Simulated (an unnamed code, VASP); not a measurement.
**Bi2Te2O in VASP and in the unnamed code**

```
CELL_PARAMETERS angstrom
3.46208 0.00000 0.00000
-1.73104 2.99825 0.00000
0.00000 0.00000 13.92537
ATOMIC_POSITIONS crystal
Bi 0.00000 0.00000 0.64959
Bi 0.00000 0.00000 0.35041
Te 0.00000 0.00000 0.89655
Te 0.00000 0.00000 0.10345
O 0.00000 0.00000 0.50000
```

Alike in both runs: functional PBE; k mesh 12 × 12 × 4; occupations gaussian, width 0.1 eV; no spin polarisation.

The unnamed code relaxed the structure, and its values are those at the end. VASP's run is a single point on that final structure, the one shown.

|  | VASP | unnamed code |
| --- | --- | --- |
| version | VASP 6.6.1 | unnamed code |
| potentials or method | VASP PAW PBE potentials, release 64 (Bi_d, Te, O) | scalar-relativistic, plane waves, PAW |
| plane-wave cutoff (eV) | 520 | 420 |
| valence electrons in the cell | 48 | 68 |

```csv
,VASP,unnamed code,unnamed code less VASP
gap on the k mesh at the Fermi level (eV),none,none,-
pressure (GPa),0.0,0.0,0.00
rms of the force components (eV/Å),0.016,0.001,-0.0154
```

A gap of «none» marks a metal or a gap that the smearing closes. VASP's potentials hold 48 valence electrons a cell and the unnamed code's 68, so a difference there can come from the potentials and not from the codes.

Spin-orbit coupling is off throughout.

Run times:

- unnamed code: 138 s of wall time on 1 thread of an Intel Xeon at 2.7 GHz, started by `dft run input.yaml --threads 1 --pin off --max-ram 2560MiB --backend cpu --events-out ev --progress --plain --runs-dir out`.

Each time is that of a single run on a shared host, so it is rough. The unnamed code's time covers its whole relaxation, of 6 steps. The unnamed code was a development build. These times show the scale of the cost.
